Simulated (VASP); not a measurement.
# WCl3F2 (P-4m2) in VASP: single point with PBE

Aim: the single point of WCl3F2 with PBE.

Program: VASP 6.6.1. These are calculated values, not measurements. Logs are shortened: lines on timing, memory, paths and dates and some standing lists are left out, and cuts for length are marked.

### Step 1. The cell of the first run

The structure is tetragonal, space group P-4m2 (No. 115). Conventional cell: a = 3.956 Å, b = 3.956 Å, c = 6.622 Å, α = 90.00°, β = 90.00°, γ = 90.00°. Within 3.1 Å of W (site symmetry -4m2) lie 4 F at 2.38 Å and 8 Cl at 2.65 to 2.80 Å. Cl (site symmetry -4m2) has 4 F at 2.38 Å and 4 Cl at 2.65 Å and 4 W at 2.80 Å within 3.1 Å. Cl (site symmetry 2mm) has 2 W at 2.65 Å and 2 Cl at 2.65 Å and 6 F at 2.83 to 3.53 Å within 3.6 Å. Within 3.1 Å of F (site symmetry 2mm) lie 2 W at 2.38 Å and 7 Cl at 2.38 to 3.09 Å.

The cell was generated, and may not be a known phase.

### Step 2. Single point, PBE

INCAR reads:

```
ALGO = Normal ; EDIFF = 1E-6
ENCUT = 600 ; GGA = PE
GGA_COMPAT = False ; ISIF = 2
ISMEAR = 0 ; LASPH = True
LCHARG = False ; LREAL = False
LWAVE = False ; NBANDS = 34
NELM = 120 ; PREC = Accurate
SIGMA = 0.15
```

KPOINTS reads:

```
k-points
0
Gamma
  3 3 2
```

POSCAR reads:

```
WCl3F2
1.0
    3.9559667861      0.0000000000      0.0000000000
    0.0000000000      3.9559667861      0.0000000000
    0.0000000000      0.0000000000      6.6217860780
W Cl F
1 3 2
Direct
    0.0000000000      0.0000000000      0.0000000000
    0.5000000000      0.5000000000      0.0000000000
    0.0000000000      0.5000000000      0.2666712022
    0.5000000000      0.0000000000      0.7333287978
    0.0000000000      0.5000000000      0.7994868760
    0.5000000000      0.0000000000      0.2005131240
```

Potentials or basis: VASP PAW PBE potentials, release 64 (W_sv, Cl, F).

Launch:

```
$ cat potpaw_PBE.64/W_sv/POTCAR potpaw_PBE.64/Cl/POTCAR potpaw_PBE.64/F/POTCAR > POTCAR
$ mpirun -np 1 vasp_std > vasp.out
```

OUTCAR:

```text
EDIFF = 1E-6
   ENCUT = 600
   GGA = PE
   ISIF = 2
   ISMEAR = 0
   LASPH = True
   LREAL = False
   NELM = 120
   PREC = Accurate

 ion  position               nearest neighbor table
   1  0.000  0.000  0.000-   5 2.38   6 2.38   5 2.38   6 2.38   3 2.65   3 2.65   4 2.65   4 2.65
                             2 2.80   2 2.80   2 2.80   2 2.80
   2  0.500  0.500  0.000-   3 2.65   4 2.65   4 2.65   3 2.65   1 2.80   1 2.80   1 2.80   1 2.80

   3  0.000  0.500  0.267-   1 2.65   2 2.65   1 2.65   2 2.65
   4  0.500  0.000  0.733-   1 2.65   2 2.65   2 2.65   1 2.65
   5  0.000  0.500  0.799-   1 2.38   1 2.38
   6  0.500  0.000  0.201-   1 2.38   1 2.38

  LATTYP: Found a simple tetragonal cell.
 ALAT       =     3.9559667861
 C/A-ratio  =     1.6738730217

  Lattice vectors:

 A1 = (   3.9559667861,   0.0000000000,   0.0000000000)
 A2 = (   0.0000000000,   3.9559667861,   0.0000000000)
 A3 = (   0.0000000000,   0.0000000000,   6.6217860780)

Analysis of symmetry for initial positions (statically):
=====================================================================
 Subroutine PRICEL returns:
 Original cell was already a primitive cell.

 Routine SETGRP: Setting up the symmetry group for a
 simple tetragonal supercell.

 Subroutine GETGRP returns: Found  8 space group operations
 (whereof  8 operations were pure point group operations)
 out of a pool of 16 trial point group operations.

The static configuration has the point symmetry D_2d.

Analysis of symmetry for dynamics (positions and initial velocities):
=====================================================================
 Subroutine PRICEL returns:
 Original cell was already a primitive cell.

 Routine SETGRP: Setting up the symmetry group for a
 simple tetragonal supercell.

 Subroutine GETGRP returns: Found  8 space group operations
 (whereof  8 operations were pure point group operations)
 out of a pool of 16 trial point group operations.

The dynamic configuration has the point symmetry D_2d.

 Subroutine INISYM returns: Found  8 space group operations
 (whereof  8 operations are pure point group operations),
 and found     1 'primitive' translations

----------------------------------------------------------------------------------------

                                     Primitive cell

  volume of cell :     103.6288

  direct lattice vectors                    reciprocal lattice vectors
     3.955966786  0.000000000  0.000000000     0.252782709  0.000000000  0.000000000
     0.000000000  3.955966786  0.000000000     0.000000000  0.252782709  0.000000000
     0.000000000  0.000000000  6.621786078     0.000000000  0.000000000  0.151016657

  length of vectors
     3.955966786  3.955966786  6.621786078     0.252782709  0.252782709  0.151016657

  position of ions in fractional coordinates (direct lattice)
     0.000000000  0.000000000  0.000000000
     0.500000000  0.500000000  0.000000000
     0.000000000  0.500000000  0.266671202
     0.500000000  0.000000000  0.733328798
     0.000000000  0.500000000  0.799486876
     0.500000000  0.000000000  0.200513124

  ion indices of the primitive-cell ions
   primitive index   ion index
                 1           1
                 2           2
                 3           3
                 4           4
                 5           5
                 6           6

----------------------------------------------------------------------------------------

 KPOINTS: k-points

Automatic generation of k-mesh.
 Grid dimensions read from file:
 generate k-points for:    3    3    2

 Generating k-lattice:

  Cartesian coordinates                     Fractional coordinates (reciprocal lattice)
     0.084260903  0.000000000  0.000000000     0.333333333  0.000000000  0.000000000
     0.000000000  0.084260903  0.000000000     0.000000000  0.333333333  0.000000000
     0.000000000  0.000000000  0.075508329     0.000000000  0.000000000  0.500000000

  Length of vectors
     0.084260903  0.084260903  0.075508329

  Shift w.r.t. Gamma in fractional coordinates (k-lattice)
     0.000000000  0.000000000  0.000000000

 Subroutine IBZKPT returns following result:
 ===========================================

 Found      6 irreducible k-points:

 Following reciprocal coordinates:
            Coordinates               Weight
  0.000000  0.000000  0.000000      1.000000
  0.333333  0.000000  0.000000      4.000000
  0.333333  0.333333  0.000000      4.000000
  0.000000  0.000000  0.500000      1.000000
  0.333333  0.000000  0.500000      4.000000
  0.333333  0.333333  0.500000      4.000000
   k-points           NKPTS =      6   k-points in BZ     NKDIM =      6   number of bands    NBANDS=     34
   number of dos      NEDOS =    301   number of ions     NIONS =      6
   total plane-waves  NPLWV =  55296
   dimension x,y,z NGX =    32 NGY =   32 NGZ =   54
   dimension x,y,z NGXF=    64 NGYF=   64 NGZF=  108
   ions per type =               1   3   2
   NGX,Y,Z   is equivalent  to a cutoff of  13.45, 13.45, 13.56 a.u.
   NGXF,Y,Z  is equivalent  to a cutoff of  26.90, 26.90, 27.11 a.u.
 SYSTEM =  unknown system
   PREC   = accura    normal or accurate (medium, high low for compatibility)
   ISTART =      0    job   : 0-new  1-cont  2-samecut
   ICHARG =      2    charge: 1-file 2-atom 10-const
   ISPIN  =      1    spin polarized calculation?
   LNONCOLLINEAR =      F non collinear calculations
   LSORBIT =      F    spin-orbit coupling
   LASPH  =      T    aspherical Exc in radial PAW
   ENCUT  =  600.0 eV  44.10 Ry    6.64 a.u.   7.90  7.90 13.23*2*pi/ulx,y,z
   NELM   =    120;   NELMIN=  2; NELMDL= -5     # of ELM steps
   EDIFF  = 0.1E-05   stopping-criterion for ELM
   LREAL  =      F    real-space projection
   EDIFFG = 0.1E-04   stopping-criterion for IOM
   NSW    =      0    number of steps for IOM
   IBRION =     -1    ionic relax: 0-MD 1-quasi-New 2-CG
   NFREE  =      0    steps in history (QN), initial steepest desc. (CG)
   ISIF   =      2    stress and relaxation
   ISYM   =      2    0-nonsym 1-usesym 2-fastsym
   POTIM  = 0.5000    time-step for ionic-motion
   TEBEG  =    0.0;   TEEND  =   0.0 temperature during run
   PSTRESS=    0.0 pullay stress
   NELECT =      49.0000    total number of electrons
   NUPDOWN=      -1.0000    fix difference up-down
   EMIN   =  10.00;   EMAX   =-10.00  energy-range for DOS
   EFERMI =   0.00;   METHOD = LEGACY
   ISMEAR =     0;   SIGMA  =   0.15  broadening in eV -4-tet -1-fermi 0-gaus
   EFERMI_NEDOS =   21; number of points for ismear=-14 and -15
   IALGO  =     38    algorithm
   IMIX   =      4    mixing-type and parameters
     AMIX     =   0.40;   BMIX     =  1.00
     AMIX_MAG =   1.60;   BMIX_MAG =  1.00
  volume/ion in A,a.u.               =      17.27       116.55
  Fermi-wavevector in a.u.,A,eV,Ry     =   1.275401  2.410158 22.131882  1.626647
  Thomas-Fermi vector in A             =   2.408115
   LORBIT       =      0    0 simple, 1 ext, 2 COOP (PROOUT), +10 PAW based schemes
   GGA     = PE    functional components
   LHFCALC =     F    Hartree Fock is set to
   AEXX    =    0.0000 exact exchange contribution
   IVDW    =     0    specifies the selected vdW correction
   LEPSILON=     F    determine dielectric tensor
   LRPA    =     F    only Hartree local field effects (RPA)
 non-spin polarized calculation
 Gauss-broadening in eV      SIGMA  =   0.15
  energy-cutoff  :      600.00
  volume of cell :      103.63
 maximum number of plane-waves:      3484
 NGX is ok and might be reduce to    32

 number of electron      48.9999992 magnetization

 Free energy of the ion-electron system (eV)
  ---------------------------------------------------
  ext. energy  EPLUGINS =         0.00000000
  ---------------------------------------------------
  free energy    TOTEN  =       -23.63304240 eV

  energy without entropy =      -23.60150996  energy(sigma->0) =      -23.61727618

 E-fermi :   3.4751     XC(G=0):  -9.7168

 val. band max:        3.3784382964   @ k =   0.3333   0.3333   0.5000
 cond. band min:       3.4925245674   @ k =   0.3333   0.3333   0.0000
 fundamental gap:      0.1140862709
 Fermi energy:         3.4750953152

 k-point     1 :       0.0000    0.0000    0.0000
  band No.  band energies     occupation
      1     -72.5832      2.00000
      2     -36.6288      2.00000
      3     -36.6288      2.00000
      4     -36.4790      2.00000
      5     -19.3589      2.00000
      6     -19.1433      2.00000
[... 26 lines left out ...]
     33      13.9568      0.00000
     34      14.4533      0.00000

 k-point     2 :       0.3333    0.0000    0.0000
  band No.  band energies     occupation
      1     -72.5829      2.00000
      2     -36.6457      2.00000
      3     -36.6276      2.00000
      4     -36.4763      2.00000
      5     -19.2480      2.00000
      6     -19.1453      2.00000
[... 26 lines left out ...]
     33      12.3823      0.00000
     34      12.7141      0.00000

 k-point     3 :       0.3333    0.3333    0.0000
  band No.  band energies     occupation
      1     -72.5828      2.00000
      2     -36.6442      2.00000
      3     -36.6439      2.00000
      4     -36.4738      2.00000
      5     -19.1776      2.00000
      6     -19.1293      2.00000
[... 26 lines left out ...]
     33      12.6886      0.00000
     34      13.8451      0.00000

 k-point     4 :       0.0000    0.0000    0.5000
  band No.  band energies     occupation
      1     -72.5831      2.00000
      2     -36.6288      2.00000
      3     -36.6288      2.00000
      4     -36.4790      2.00000
      5     -19.3555      2.00000
      6     -19.1460      2.00000
[... 26 lines left out ...]
     33      12.7393      0.00000
     34      14.7894      0.00000

 k-point     5 :       0.3333    0.0000    0.5000
  band No.  band energies     occupation
      1     -72.5830      2.00000
      2     -36.6457      2.00000
      3     -36.6276      2.00000
      4     -36.4764      2.00000
      5     -19.2462      2.00000
      6     -19.1465      2.00000
[... 26 lines left out ...]
     33      12.3564      0.00000
     34      12.5243      0.00000

 k-point     6 :       0.3333    0.3333    0.5000
  band No.  band energies     occupation
      1     -72.5828      2.00000
      2     -36.6442      2.00000
      3     -36.6439      2.00000
      4     -36.4738      2.00000
      5     -19.1766      2.00000
      6     -19.1299      2.00000
[... 26 lines left out ...]
     33      12.5644      0.00000
     34      13.6521      0.00000

------------------------ aborting loop because EDIFF is reached ----------------------------------------

  FORCE on cell =-STRESS in cart. coord.  units (eV):
  Direction    XX          YY          ZZ          XY          YZ          ZX
  --------------------------------------------------------------------------------------
  -------------------------------------------------------------------------------------
  Total        0.4823494      0.4823494      0.2548682      0.0000000      0.0000000      0.0000000
  in kB        7.4574768      7.4574768      3.9404497      0.0000000      0.0000000      0.0000000
  external PRESSURE =       6.2851344 kB  Pullay stress =       0.0000000 kB

 VOLUME and BASIS-vectors are now :
 -----------------------------------------------------------------------------
  energy-cutoff  :      600.00
  volume of cell :      103.63
      direct lattice vectors                 reciprocal lattice vectors
     3.955966786  0.000000000  0.000000000     0.252782709  0.000000000  0.000000000
     0.000000000  3.955966786  0.000000000     0.000000000  0.252782709  0.000000000
     0.000000000  0.000000000  6.621786078     0.000000000  0.000000000  0.151016657

 POSITION                                       TOTAL-FORCE (eV/Angst)
 -----------------------------------------------------------------------------------
      0.00000      0.00000      0.00000         0.000000      0.000000      0.000000
      1.97798      1.97798      0.00000         0.000000     -0.000000      0.000000
      0.00000      1.97798      1.76584         0.000000      0.000000      0.053422
      1.97798      0.00000      4.85595         0.000000      0.000000     -0.053422
      0.00000      1.97798      5.29403         0.000000      0.000000      0.008303
      1.97798      0.00000      1.32776        -0.000000      0.000000     -0.008303
 -----------------------------------------------------------------------------------
    total drift:                                0.000000     -0.000000      0.000000

  FREE ENERGIE OF THE ION-ELECTRON SYSTEM (eV)
  ---------------------------------------------------
  free  energy   TOTEN  =       -23.6330424043 eV

  energy  without entropy=      -23.6015099631  energy(sigma->0) =      -23.61727618
```

Wall time 25 s (1 thread of Intel Xeon 8481C, shared host); peak memory 0.23 GiB.

What came out:

```
Free energy            : -23.6330 eV
Pressure               : 0.6 GPa
Largest force          : 0.053 eV/Å
Band gap on the k mesh : zero (an odd number of electrons rules out a gap without spin polarisation)
```

Forces on the atoms (eV/Å):
```
W    0.000  0.000  0.000
Cl   0.000  0.000  0.000
Cl   0.000  0.000  0.053
Cl   0.000  0.000 -0.053
F    0.000  0.000  0.008
F    0.000  0.000 -0.008
```

Stress tensor (GPa, compression positive):
```
0.75 0.00 0.00
0.00 0.75 0.00
0.00 0.00 0.39
```

Caveat: the k points lie up to 0.53 Å⁻¹ apart, too coarse for converged energies and pressures of a metal; spin-orbit coupling is left out, which moves the levels of the heavy elements; this functional lacks dispersion, which binds layers or chains, so the pressure and a relaxed spacing across them are unreliable; an odd number of electrons without spin polarisation forces a metal; a magnetic or distorted state may lie lower.

The gap in the log of VASP goes by the Fermi energy; the results here count the filled bands.